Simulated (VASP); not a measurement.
# Ta2N (P-3m1) in VASP: a series of runs, part 2 of 2

VASP 6.6.1. Earlier steps stand in the parts before.

### 3 Single point, PBEsol (13.20 Å³/atom)

File INCAR:

```
SYSTEM = Ta2N
PREC     = Accurate       ! precision mode
ENCUT    = 520            ! plane-wave cutoff, eV
EDIFF    = 1E-7           ! SCF threshold, eV
ISMEAR   = 0              ! smearing method
SIGMA    = 0.15           ! smearing width, eV
LREAL    = .False.        ! projectors in reciprocal space
LASPH    = .True.         ! aspherical terms in the spheres
NELM     = 80             ! most SCF steps
ALGO     = Normal         ! electronic algorithm
ISIF     = 2              ! what is computed and relaxed
LWAVE    = .False.        ! write WAVECAR
LCHARG   = .False.        ! write CHGCAR
GGA      = PS             ! functional
NBANDS   = 20             ! bands
```

File KPOINTS:

```
Automatic mesh
0
Gamma
  18 18 10
  0 0 0
```

File POSCAR:

```
Ta2N
1.0
    3.0474559614      0.0000000000      0.0000000000
   -1.5237279807      2.6391742795      0.0000000000
    0.0000000000      0.0000000000      4.9219461233
Ta N
2 1
Direct
    0.6666666667      0.3333333333      0.7463700642
    0.3333333333      0.6666666667      0.2536299358
    0.0000000000      0.0000000000      0.0000000000
```

Potentials or basis: VASP PAW PBE potentials, release 64 (Ta_pv, N).

Started as:

```console
cat potpaw_PBE.64/Ta_pv/POTCAR potpaw_PBE.64/N/POTCAR > POTCAR
mpirun -np 1 vasp_std > vasp.out
```

OUTCAR:

```text
SYSTEM = Ta2N
   PREC = Accurate
   ENCUT = 520
   EDIFF = 1E-7
   ISMEAR = 0
   LREAL = .False.
   LASPH = .True.
   NELM = 80
   ISIF = 2
   GGA = PS

 ion  position               nearest neighbor table
   1  0.667  0.333  0.746-   3 2.16   3 2.16   3 2.16   2 3.00   2 3.00   2 3.00   2 3.05   2 3.05
                             2 3.05
   2  0.333  0.667  0.254-   3 2.16   3 2.16   3 2.16   1 3.00   1 3.00   1 3.00   1 3.05   1 3.05
                             1 3.05
   3  0.000  0.000  0.000-   1 2.16   2 2.16   1 2.16   2 2.16   1 2.16   2 2.16

  LATTYP: Found a hexagonal cell.
 ALAT       =     3.0474559614
 C/A-ratio  =     1.6151000000

  Lattice vectors:

 A1 = (   3.0474559614,   0.0000000000,   0.0000000000)
 A2 = (  -1.5237279807,   2.6391742795,   0.0000000000)
 A3 = (   0.0000000000,   0.0000000000,   4.9219461233)

Analysis of symmetry for initial positions (statically):
=====================================================================
 Subroutine PRICEL returns:
 Original cell was already a primitive cell.

 Routine SETGRP: Setting up the symmetry group for a
 hexagonal supercell.

 Subroutine GETGRP returns: Found 12 space group operations
 (whereof 12 operations were pure point group operations)
 out of a pool of 24 trial point group operations.

The static configuration has the point symmetry D_3d.

Analysis of symmetry for dynamics (positions and initial velocities):
=====================================================================
 Subroutine PRICEL returns:
 Original cell was already a primitive cell.

 Routine SETGRP: Setting up the symmetry group for a
 hexagonal supercell.

 Subroutine GETGRP returns: Found 12 space group operations
 (whereof 12 operations were pure point group operations)
 out of a pool of 24 trial point group operations.

The dynamic configuration has the point symmetry D_3d.

 Subroutine INISYM returns: Found 12 space group operations
[... 111 lines left out ...]
   NUPDOWN=      -1.0000    fix difference up-down
   EMIN   =  10.00;   EMAX   =-10.00  energy-range for DOS
   EFERMI =   0.00;   METHOD = LEGACY
   ISMEAR =     0;   SIGMA  =   0.15  broadening in eV -4-tet -1-fermi 0-gaus
   EFERMI_NEDOS =   21; number of points for ismear=-14 and -15
   IALGO  =     38    algorithm
   IMIX   =      4    mixing-type and parameters
     AMIX     =   0.40;   BMIX     =  1.00
     AMIX_MAG =   1.60;   BMIX_MAG =  1.00
  volume/ion in A,a.u.               =      13.20        89.05
  Fermi-wavevector in a.u.,A,eV,Ry     =   1.441060  2.723208 28.254579  2.076653
  Thomas-Fermi vector in A             =   2.559734
   LORBIT       =      0    0 simple, 1 ext, 2 COOP (PROOUT), +10 PAW based schemes
   GGA     = PS    functional components
   LHFCALC =     F    Hartree Fock is set to
   AEXX    =    0.0000 exact exchange contribution
   IVDW    =     0    specifies the selected vdW correction
   LEPSILON=     F    determine dielectric tensor
   LRPA    =     F    only Hartree local field effects (RPA)
 non-spin polarized calculation
 Gauss-broadening in eV      SIGMA  =   0.15
  energy-cutoff  :      520.00
  volume of cell :       39.59
 maximum number of plane-waves:      1093
 NGX is ok and might be reduce to    24

 number of electron      27.0000003 magnetization

 Free energy of the ion-electron system (eV)
  ---------------------------------------------------
  ext. energy  EPLUGINS =         0.00000000
  ---------------------------------------------------
  free energy    TOTEN  =       -36.48312634 eV

  energy without entropy =      -36.46963456  energy(sigma->0) =      -36.47638045

 E-fermi :   7.5744     XC(G=0): -13.1434

 val. band max:        7.5708199054   @ k =   0.2778   0.2222   0.4000
 cond. band min:       7.5749649864   @ k =   0.2222   0.1111   0.3000
 fundamental gap:      0.0041450810
 Fermi energy:         7.5743799212

 k-point     1 :       0.0000    0.0000    0.0000
  band No.  band energies     occupation
      1     -28.0458      2.00000
      2     -27.1980      2.00000
      3     -27.1980      2.00000
      4     -27.0815      2.00000
      5     -27.0815      2.00000
      6     -27.0292      2.00000
[... 541 lines left out ...]
     19      12.4110      0.00000
     20      12.6684      0.00000

 [... further k-points ...]
[... 5 lines left out ...]
  --------------------------------------------------------------------------------------
  -------------------------------------------------------------------------------------
  Total        0.6966577      0.6966577     -0.8827189      0.0000000      0.0000000      0.0000000
  in kB       28.1960106     28.1960106    -35.7265133      0.0000000      0.0000000      0.0000000
  external PRESSURE =       6.8885026 kB  Pullay stress =       0.0000000 kB

 VOLUME and BASIS-vectors are now :
 -----------------------------------------------------------------------------
  energy-cutoff  :      520.00
  volume of cell :       39.59
      direct lattice vectors                 reciprocal lattice vectors
     3.047455961  0.000000000  0.000000000     0.328142560  0.189453195  0.000000000
    -1.523727981  2.639174280  0.000000000     0.000000000  0.378906390  0.000000000
     0.000000000  0.000000000  4.921946123     0.000000000  0.000000000  0.203171667

 POSITION                                       TOTAL-FORCE (eV/Angst)
 -----------------------------------------------------------------------------------
      1.52373      0.87972      3.67359         0.000000     -0.000000     -0.298521
     -0.00000      1.75945      1.24835        -0.000000      0.000000      0.298521
      0.00000      0.00000      0.00000         0.000000      0.000000     -0.000000
 -----------------------------------------------------------------------------------
    total drift:                                0.000000     -0.000000      0.000000

  FREE ENERGIE OF THE ION-ELECTRON SYSTEM (eV)
  ---------------------------------------------------
  free  energy   TOTEN  =       -36.4831263397 eV

  energy  without entropy=      -36.4696345585  energy(sigma->0) =      -36.47638045
```

Wall time 83 s (1 thread of Intel Xeon 6975P-C (Granite Rapids), shared host); peak memory 0.35 GiB.

What came out:

```yaml
Free_energy: -36.4831 eV
Pressure: 0.7 GPa
Largest_force: 0.299 eV/Å
Band_gap_on_the_k_mesh: zero (an odd number of electrons rules out a gap without spin polarisation)
```

Forces on the atoms (eV/Å):
```
Ta   0.000  0.000 -0.299
Ta   0.000  0.000  0.299
N    0.000  0.000  0.000
```

Caveat: the stress differs along the axes, from -4 to 3 GPa; the PAW data sets were made with another functional, which shifts forces and pressure a little; spin-orbit coupling is left out, which moves the levels of the heavy elements.

### 4 Single point, PBEsol (13.20 Å³/atom)

File INCAR:

```
PREC     = Accurate       # precision mode
ENCUT    = 520            # plane-wave cutoff, eV
EDIFF    = 1E-6           # SCF threshold, eV
ISMEAR   = 0              # smearing method
SIGMA    = 0.15           # smearing width, eV
LREAL    = F              # projectors in reciprocal space
LASPH    = T              # aspherical terms in the spheres
NELM     = 80             # most SCF steps
ALGO     = Normal         # electronic algorithm
ISIF     = 2              # what is computed and relaxed
LWAVE    = F              # write WAVECAR
LCHARG   = F              # write CHGCAR
GGA      = PS             # functional
NBANDS   = 20             # bands
```

File KPOINTS:

```
Automatic mesh
0
Gamma
  18 18 10
```

File POSCAR:

```
Ta2N
1.0
    2.9868639568      0.0000000000      0.0000000000
   -1.4934319784      2.5867000643      0.0000000000
    0.0000000000      0.0000000000      5.1236664315
Ta N
2 1
Direct
    0.6666666667      0.3333333333      0.7463700642
    0.3333333333      0.6666666667      0.2536299358
    0.0000000000      0.0000000000      0.0000000000
```

Potentials or basis: VASP PAW PBE potentials, release 64 (Ta_pv, N).

Started as:

```console
cat potpaw_PBE.64/Ta_pv/POTCAR potpaw_PBE.64/N/POTCAR > POTCAR
mpirun -np 1 vasp_std > vasp.out
```

OUTCAR:

```text
PREC = Accurate
   ENCUT = 520
   EDIFF = 1E-6
   ISMEAR = 0
   LREAL = F
   LASPH = T
   NELM = 80
   ISIF = 2
   GGA = PS

 ion  position               nearest neighbor table
   1  0.667  0.333  0.746-   3 2.16   3 2.16   3 2.16   2 3.06   2 3.06   2 3.06   2 3.12   2 3.12
                             2 3.12
   2  0.333  0.667  0.254-   3 2.16   3 2.16   3 2.16   1 3.06   1 3.06   1 3.06   1 3.12   1 3.12
                             1 3.12
   3  0.000  0.000  0.000-   1 2.16   2 2.16   1 2.16   2 2.16   1 2.16   2 2.16

  LATTYP: Found a hexagonal cell.
 ALAT       =     2.9868639568
[... 742 lines left out ...]
     20      12.8804      0.00000

 [... further k-points ...]
[... 5 lines left out ...]
  --------------------------------------------------------------------------------------
  -------------------------------------------------------------------------------------
  Total        1.8776647      1.8776647     -2.6626308      0.0000000     -0.0000000     -0.0000000
  in kB       75.9952162     75.9952162   -107.7653556      0.0000000     -0.0000000     -0.0000000
  external PRESSURE =      14.7416923 kB  Pullay stress =       0.0000000 kB

 VOLUME and BASIS-vectors are now :
 -----------------------------------------------------------------------------
  energy-cutoff  :      520.00
  volume of cell :       39.59
      direct lattice vectors                 reciprocal lattice vectors
     2.986863957  0.000000000  0.000000000     0.334799313  0.193296473  0.000000000
    -1.493431978  2.586700064  0.000000000     0.000000000  0.386592947  0.000000000
     0.000000000  0.000000000  5.123666432     0.000000000  0.000000000  0.195172737

 POSITION                                       TOTAL-FORCE (eV/Angst)
 -----------------------------------------------------------------------------------
      1.49343      0.86223      3.82415         0.000000     -0.000000     -0.709927
     -0.00000      1.72447      1.29952        -0.000000      0.000000      0.709927
      0.00000      0.00000      0.00000        -0.000000      0.000000      0.000000
 -----------------------------------------------------------------------------------
    total drift:                                0.000000     -0.000000      0.000000

  FREE ENERGIE OF THE ION-ELECTRON SYSTEM (eV)
  ---------------------------------------------------
  free  energy   TOTEN  =       -36.3603035538 eV

  energy  without entropy=      -36.3458403405  energy(sigma->0) =      -36.35307195
```

stdout:

```text
POSCAR found type information on POSCAR TaN
 POSCAR found :  2 types and       3 ions
 scaLAPACK will be used
 -----------------------------------------------------------------------------
|                                                                             |
|                                                                             |
|     You enforced a specific xc type in the INCAR file but a different       |
|     I HOPE YOU KNOW WHAT YOU ARE DOING!                                     |
|                                                                             |
 -----------------------------------------------------------------------------

 LDA part: xc-table for (Slater+PW92), standard interpolation
 POSCAR, INCAR and KPOINTS ok, starting setup
 FFT: planning ... GRIDC
 FFT: planning ... GRID_SOFT
 FFT: planning ... GRID
 WAVECAR not read
 entering main loop
```

Run time: 76 s. Hardware: 1 thread of Intel Xeon 6975P-C (Granite Rapids), shared host; peak memory 0.35 GiB.

What came out:

- Free energy: -36.3603 eV
- Pressure: 1.5 GPa
- Largest force: 0.710 eV/Å
- Band gap on the k mesh: zero (an odd number of electrons rules out a gap without spin polarisation)

Forces in eV/Å, atoms in the order of the input:
```
Ta   0.000  0.000 -0.710
Ta   0.000  0.000  0.710
N    0.000  0.000  0.000
```

Caveat: the stress differs along the axes, from -11 to 8 GPa; the PAW data sets were made with another functional, which shifts forces and pressure a little; spin-orbit coupling is left out, which moves the levels of the heavy elements.

### 5 Single point, PBEsol (13.20 Å³/atom)

File INCAR:

```
SYSTEM = Ta2N
PREC = Accurate
ENCUT = 520
EDIFF = 1E-7
ISMEAR = 0
SIGMA = 0.15
LREAL = .False.
LASPH = .True.
NELM = 60
ALGO = Normal
ISIF = 2
LWAVE = .False.
LCHARG = .False.
GGA = PS
NBANDS = 20
```

File KPOINTS:

```
Automatic mesh
0
Gamma
  18 18 10
  0 0 0
```

File POSCAR:

```
Ta2N
1.0
    3.1093211575      0.0000000000      0.0000000000
   -1.5546605787      2.6927511109      0.0000000000
    0.0000000000      0.0000000000      4.7280337521
Ta N
2 1
Direct
    0.6666666667      0.3333333333      0.7463700642
    0.3333333333      0.6666666667      0.2536299358
    0.0000000000      0.0000000000      0.0000000000
```

Potentials or basis: VASP PAW PBE potentials, release 64 (Ta_pv, N).

Started as:

```console
cat potpaw_PBE.64/Ta_pv/POTCAR potpaw_PBE.64/N/POTCAR > POTCAR
mpirun -np 1 vasp_std > vasp.out
```

OUTCAR:

```text
SYSTEM = Ta2N
   PREC = Accurate
   ENCUT = 520
   EDIFF = 1E-7
   ISMEAR = 0
   LREAL = .False.
   LASPH = .True.
   NELM = 60
   ISIF = 2
   GGA = PS

 ion  position               nearest neighbor table
   1  0.667  0.333  0.746-   3 2.16   3 2.16   3 2.16   2 2.94   2 2.94   2 2.94   2 3.00   2 3.00
                             2 3.00
   2  0.333  0.667  0.254-   3 2.16   3 2.16   3 2.16   1 2.94   1 2.94   1 2.94   1 3.00   1 3.00
                             1 3.00
   3  0.000  0.000  0.000-   1 2.16   2 2.16   2 2.16   1 2.16   1 2.16   2 2.16

  LATTYP: Found a hexagonal cell.
 ALAT       =     3.1093211575
 C/A-ratio  =     1.5206000000
[... 741 lines left out ...]

 [... further k-points ...]
[... 5 lines left out ...]
  --------------------------------------------------------------------------------------
  -------------------------------------------------------------------------------------
  Total       -0.3667880     -0.3667880      1.3256755     -0.0000000      0.0000000      0.0000000
  in kB      -14.8451059    -14.8451059     53.6544138     -0.0000000      0.0000000      0.0000000
  external PRESSURE =       7.9880673 kB  Pullay stress =       0.0000000 kB

 VOLUME and BASIS-vectors are now :
 -----------------------------------------------------------------------------
  energy-cutoff  :      520.00
  volume of cell :       39.59
      direct lattice vectors                 reciprocal lattice vectors
     3.109321158  0.000000000  0.000000000     0.321613609  0.185683704  0.000000000
    -1.554660579  2.692751111  0.000000000     0.000000000  0.371367408  0.000000000
     0.000000000  0.000000000  4.728033752     0.000000000  0.000000000  0.211504412

 POSITION                                       TOTAL-FORCE (eV/Angst)
 -----------------------------------------------------------------------------------
      1.55466      0.89758      3.52886         0.000000     -0.000000      0.159483
     -0.00000      1.79517      1.19917        -0.000000      0.000000     -0.159483
      0.00000      0.00000      0.00000         0.000000      0.000000      0.000000
 -----------------------------------------------------------------------------------
    total drift:                                0.000000     -0.000000      0.000000

  FREE ENERGIE OF THE ION-ELECTRON SYSTEM (eV)
  ---------------------------------------------------
  free  energy   TOTEN  =       -36.4830573028 eV

  energy  without entropy=      -36.4704463739  energy(sigma->0) =      -36.47675184
```

OSZICAR:

```text
N       E                     dE             d eps       ncg     rms          rms(c)
DAV:   1     0.211864325231E+03    0.21186E+03   -0.14989E+04 13200   0.139E+03
DAV:   2    -0.300557880934E+02   -0.24192E+03   -0.23567E+03 14912   0.399E+02
DAV:   3    -0.394204166180E+02   -0.93646E+01   -0.91981E+01 16660   0.712E+01
DAV:   4    -0.395382529100E+02   -0.11784E+00   -0.11721E+00 16240   0.759E+00
DAV:   5    -0.395396564100E+02   -0.14035E-02   -0.14028E-02 16276   0.666E-01    0.284E+01
DAV:   6    -0.368529114667E+02    0.26867E+01   -0.14107E+01 17248   0.240E+01    0.135E+01
DAV:   7    -0.365479893493E+02    0.30492E+00   -0.15807E+00 15024   0.809E+00    0.706E+00
DAV:   8    -0.364873774593E+02    0.60612E-01   -0.25819E-01 15520   0.392E+00    0.400E-01
DAV:   9    -0.364835951811E+02    0.37823E-02   -0.26076E-02 16256   0.102E+00    0.243E-01
DAV:  10    -0.364831802152E+02    0.41497E-03   -0.43475E-03 16924   0.527E-01    0.734E-02
DAV:  11    -0.364830703320E+02    0.10988E-03   -0.98117E-04 15508   0.185E-01    0.299E-02
DAV:  12    -0.364830577968E+02    0.12535E-04   -0.71501E-05 15068   0.606E-02    0.791E-03
DAV:  13    -0.364830577018E+02    0.94972E-07   -0.12332E-05 16040   0.195E-02    0.405E-03
DAV:  14    -0.364830572937E+02    0.40813E-06   -0.17214E-06 15704   0.907E-03    0.139E-03
DAV:  15    -0.364830573028E+02   -0.91209E-08   -0.92733E-08  8184   0.246E-03
   1 F= -.36483057E+02 E0= -.36476752E+02  d E =-.126109E-01
```

stdout:

```text
POSCAR found type information on POSCAR TaN
 POSCAR found :  2 types and       3 ions
 scaLAPACK will be used
 -----------------------------------------------------------------------------
|                                                                             |
|                                                                             |
|     You enforced a specific xc type in the INCAR file but a different       |
|     I HOPE YOU KNOW WHAT YOU ARE DOING!                                     |
|                                                                             |
 -----------------------------------------------------------------------------

 LDA part: xc-table for (Slater+PW92), standard interpolation
 POSCAR, INCAR and KPOINTS ok, starting setup
 FFT: planning ... GRIDC
 FFT: planning ... GRID_SOFT
 FFT: planning ... GRID
 WAVECAR not read
 entering main loop
```

It took 74 s on 1 thread of Intel Xeon 6975P-C (Granite Rapids), shared host; peak memory 0.34 GiB.

What came out:

* Free energy: -36.4831 eV
* Pressure: 0.8 GPa
* Largest force: 0.159 eV/Å
* Band gap on the k mesh: zero (an odd number of electrons rules out a gap without spin polarisation)

Forces in eV/Å, atoms in the order of the input:
```
Ta   0.000  0.000  0.159
Ta   0.000  0.000 -0.159
N    0.000  0.000  0.000
```

Stress tensor (GPa, compression positive):
```
-1.48  0.00  0.00
 0.00 -1.48  0.00
 0.00  0.00  5.37
```

Caveat: the stress differs along the axes, from -1 to 5 GPa; the PAW data sets were made with another functional, which shifts forces and pressure a little; spin-orbit coupling is left out, which moves the levels of the heavy elements.

### 6 The runs side by side

| cell | gap on the mesh (eV) | pressure (GPa) | largest force (eV/Å) |
| --- | --- | --- | --- |
| a = 3.141, b = 3.141, c = 4.634 Å, angles 90.0, 90.0, 120.0°, 3 atoms | none | 1.1 | 0.38 |
| a = 3.047, b = 3.047, c = 4.922 Å, angles 90.0, 90.0, 120.0°, 3 atoms | none | 0.7 | 0.30 |
| a = 2.987, b = 2.987, c = 5.124 Å, angles 90.0, 90.0, 120.0°, 3 atoms | none | 1.5 | 0.71 |
| a = 3.109, b = 3.109, c = 4.728 Å, angles 90.0, 90.0, 120.0°, 3 atoms | none | 0.8 | 0.16 |

Alike in all rows: task single point; level PBEsol; potentials or basis VASP PAW PBE potentials, release 64 (Ta_pv, N); no spin polarisation; k mesh 18 × 18 × 10; cutoff (eV) 520; smearing gaussian 0.15 eV.

Caveats: the PAW data sets were made with another functional, which shifts forces and pressure a little; spin-orbit coupling is left out, which moves the levels of the heavy elements; the stress differs along the axes, from -4 to 11 GPa (at least some runs); the stress differs along the axes, from -4 to 3 GPa (at least some runs); the stress differs along the axes, from -11 to 8 GPa (at least some runs); the stress differs along the axes, from -1 to 5 GPa (at least some runs).

Total energies depend on the potentials used, so only differences within one code and one set of settings carry meaning.
